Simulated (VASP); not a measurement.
# H (P6/mmm) in VASP: single point with LDA

Aim: the single point of H with LDA.

Everything below comes from runs of VASP 6.6.1. Logs are shortened: lines on timing, memory, paths and dates and some standing lists are left out, and cuts for length are marked.

### Step 1. The cell of the first run

It takes space group P6/mmm (No. 191, hexagonal). The conventional cell has a = 3.342 Å, b = 3.342 Å, c = 5.465 Å, α = 90.00°, β = 90.00°, γ = 120.00°. Within 4.4 Å of H (site symmetry 6/mmm) lie 6 H at 3.34 Å.

### Step 2. Single point, LDA

Contents of INCAR:

```
SYSTEM = H
  ALGO = Normal
  EDIFF = 1E-6
  ENCUT = 500
  GGA = CA
  GGA_COMPAT = .FALSE.
  ISIF = 2
  ISMEAR = -1
  LASPH = .TRUE.
  LCHARG = .TRUE.
  LELF = .TRUE.
  LREAL = .FALSE.
  LVHAR = .TRUE.
  LWAVE = .FALSE.
  NBANDS = 6
  NELM = 120
  PREC = Accurate
  SIGMA = 0.02
```

Contents of KPOINTS:

```
k-points
0
G
  8 8 4
  0 0 0
```

Contents of POSCAR:

```
H
1.0
    3.3419110000      0.0000000000      0.0000000000
   -1.6709560000      2.8941800000      0.0000000000
    0.0000000000      0.0000000000      5.4651050000
H
1
Direct
    0.0000000000      0.0000000000      0.3876800000
```

Potentials or basis: VASP PAW LDA potentials, release 64 (H).

The run is started by

```sh
cat potpaw_LDA.64/H/POTCAR > POTCAR
mpirun -np 1 vasp_std > vasp.out
```

OUTCAR:

```text
SYSTEM = H
   EDIFF = 1E-6
   ENCUT = 500
   GGA = CA
   ISIF = 2
   ISMEAR = -1
   LASPH = .TRUE.
   LREAL = .FALSE.
   NELM = 120
   PREC = Accurate

 ion  position               nearest neighbor table
   1  0.000  0.000  0.388-

  LATTYP: Found a hexagonal cell.
 ALAT       =     3.3419110000
 C/A-ratio  =     1.6353233225

  Lattice vectors:

 A1 = (   3.3419110000,   0.0000000000,   0.0000000000)
 A2 = (  -1.6709560000,   2.8941800000,   0.0000000000)
 A3 = (   0.0000000000,   0.0000000000,   5.4651050000)

Analysis of symmetry for initial positions (statically):
=====================================================================
 Subroutine PRICEL returns:
 Original cell was already a primitive cell.

 Routine SETGRP: Setting up the symmetry group for a
 hexagonal supercell.

 Subroutine GETGRP returns: Found 24 space group operations
 (whereof 12 operations were pure point group operations)
 out of a pool of 24 trial point group operations.

The static configuration has the point symmetry C_6v.
 The point group associated with its full space group is D_6h.

Analysis of symmetry for dynamics (positions and initial velocities):
=====================================================================
 Subroutine PRICEL returns:
 Original cell was already a primitive cell.

 Routine SETGRP: Setting up the symmetry group for a
 hexagonal supercell.

 Subroutine GETGRP returns: Found 24 space group operations
 (whereof 12 operations were pure point group operations)
 out of a pool of 24 trial point group operations.

The dynamic configuration has the point symmetry C_6v.
 The point group associated with its full space group is D_6h.

 Subroutine INISYM returns: Found 24 space group operations
 (whereof 12 operations are pure point group operations),
 and found     1 'primitive' translations

----------------------------------------------------------------------------------------

                                     Primitive cell

  volume of cell :      52.8590

  direct lattice vectors                    reciprocal lattice vectors
     3.341911000  0.000000000  0.000000000     0.299229991  0.172760557  0.000000000
    -1.670956000  2.894180000  0.000000000     0.000000000  0.345521011  0.000000000
     0.000000000  0.000000000  5.465105000     0.000000000  0.000000000  0.182979101

  length of vectors
     3.341911000  3.341911403  5.465105000     0.345521053  0.345521011  0.182979101

[... 77 lines left out ...]
   NELM   =    120;   NELMIN=  2; NELMDL= -5     # of ELM steps
   EDIFF  = 0.1E-05   stopping-criterion for ELM
   LREAL  =      F    real-space projection
   EDIFFG = 0.1E-04   stopping-criterion for IOM
   NSW    =      0    number of steps for IOM
   IBRION =     -1    ionic relax: 0-MD 1-quasi-New 2-CG
   NFREE  =      0    steps in history (QN), initial steepest desc. (CG)
   ISIF   =      2    stress and relaxation
   ISYM   =      2    0-nonsym 1-usesym 2-fastsym
   POTIM  = 0.5000    time-step for ionic-motion
   TEBEG  =    0.0;   TEEND  =   0.0 temperature during run
   PSTRESS=    0.0 pullay stress
   NELECT =       1.0000    total number of electrons
   NUPDOWN=      -1.0000    fix difference up-down
   EMIN   =  10.00;   EMAX   =-10.00  energy-range for DOS
   EFERMI =   0.00;   METHOD = LEGACY
   ISMEAR =    -1;   SIGMA  =   0.02  broadening in eV -4-tet -1-fermi 0-gaus
   EFERMI_NEDOS =   21; number of points for ismear=-14 and -15
   IALGO  =     38    algorithm
   IMIX   =      4    mixing-type and parameters
     AMIX     =   0.40;   BMIX     =  1.00
     AMIX_MAG =   1.60;   BMIX_MAG =  1.00
  volume/ion in A,a.u.               =      52.86       356.71
  Fermi-wavevector in a.u.,A,eV,Ry     =   0.436216  0.824329  2.588980  0.190285
  Thomas-Fermi vector in A             =   1.408331
   LORBIT       =      0    0 simple, 1 ext, 2 COOP (PROOUT), +10 PAW based schemes
   GGA     = CA    functional components
   LHFCALC =     F    Hartree Fock is set to
   AEXX    =    0.0000 exact exchange contribution
   IVDW    =     0    specifies the selected vdW correction
   LEPSILON=     F    determine dielectric tensor
   LRPA    =     F    only Hartree local field effects (RPA)
 non-spin polarized calculation
  energy-cutoff  :      500.00
  volume of cell :       52.86
 maximum number of plane-waves:      1364
   NGX = 13   NGY = 13   NGZ = 19

 number of electron       0.9999999 magnetization

 Free energy of the ion-electron system (eV)
  ---------------------------------------------------
  ext. energy  EPLUGINS =         0.00000000
  ---------------------------------------------------
  free energy    TOTEN  =        -0.44885870 eV

  energy without entropy =       -0.44724844  energy(sigma->0) =       -0.44805357

 E-fermi :  -5.9896     XC(G=0):  -3.4712

 val. band max:       -6.1326610395   @ k =   0.2500   0.1250   0.5000
 cond. band min:      -5.9735484515   @ k =   0.3750   0.0000   0.0000
 fundamental gap:      0.1591125880
 Fermi energy:        -5.9896146587

 k-point     1 :       0.0000    0.0000    0.0000
  band No.  band energies     occupation
      1      -7.2689      2.00000
      2       0.7961      0.00000
      3       1.7628      0.00000
      4       7.2306      0.00000
      5      12.5203      0.00000
      6      12.5203      0.00000
[... 199 lines left out ...]
 k-point    24 :       0.3750    0.0000    0.5000
  band No.  band energies     occupation
      1      -5.9355      0.12545
      2       1.7347      0.00000
      3       2.0581      0.00000
      4       6.2300      0.00000
      5       7.6293      0.00000
      6       9.6144      0.00000

 [... further k-points ...]

------------------------ aborting loop because EDIFF is reached ----------------------------------------

  FORCE on cell =-STRESS in cart. coord.  units (eV):
  Direction    XX          YY          ZZ          XY          YZ          ZX
  --------------------------------------------------------------------------------------
  -------------------------------------------------------------------------------------
  Total       -0.9296266     -0.9296267     -0.0180128      0.0000002      0.0000000     -0.0000000
  in kB      -28.1773520    -28.1773554     -0.5459761      0.0000049      0.0000000     -0.0000000
  external PRESSURE =     -18.9668945 kB  Pullay stress =       0.0000000 kB

 VOLUME and BASIS-vectors are now :
 -----------------------------------------------------------------------------
  energy-cutoff  :      500.00
  volume of cell :       52.86
      direct lattice vectors                 reciprocal lattice vectors
     3.341911000  0.000000000  0.000000000     0.299229991  0.172760557  0.000000000
    -1.670956000  2.894180000  0.000000000     0.000000000  0.345521011  0.000000000
     0.000000000  0.000000000  5.465105000     0.000000000  0.000000000  0.182979101

 POSITION                                       TOTAL-FORCE (eV/Angst)
 -----------------------------------------------------------------------------------
      0.00000      0.00000      2.11871        -0.000000      0.000000     -0.000000
 -----------------------------------------------------------------------------------
    total drift:                               -0.000000     -0.000000     -0.000000

  FREE ENERGIE OF THE ION-ELECTRON SYSTEM (eV)
  ---------------------------------------------------
  free  energy   TOTEN  =        -0.4488587029 eV

  energy  without entropy=       -0.4472484389  energy(sigma->0) =       -0.44805357
```

stdout:

```text
POSCAR found type information on POSCAR H
 POSCAR found :  1 types and       1 ions
 scaLAPACK will be used
 LDA part: xc-table for (Slater(with rela. corr.)+CA(PZ))
 , standard interpolation
 POSCAR, INCAR and KPOINTS ok, starting setup
 FFT: planning ... GRIDC
 FFT: planning ... GRID_SOFT
 FFT: planning ... GRID
 WAVECAR not read
 entering main loop
```

It took 4.3 s on 1 thread of Intel Xeon 8481C, shared host; peak memory 0.13 GiB.

What came out:

* Free energy: -0.4489 eV
* Pressure: -1.9 GPa
* Band gap on the k mesh: zero (an odd number of electrons rules out a gap without spin polarisation)

Levels at points of the mesh, in eV from the Fermi level:
```
           k point  band 1  band 2  band 3  band 4  band 5
(0.00, 0.00, 0.00)   -1.28    6.79    7.75   13.22   18.51
(0.50, 0.00, 0.00)    0.33    7.03   10.75   11.69   12.79
(0.00, 0.00, 0.50)   -1.21    5.22   10.48   13.91   15.99
(0.50, 0.00, 0.50)    0.36    7.46    9.42    9.98   13.39
```

Caveat: the nearest neighbours stand farther apart than a usual bond; an odd number of electrons without spin polarisation forces a metal; a magnetic or distorted state may lie lower.

The gap in the log of VASP goes by the Fermi energy; the results here count the filled bands.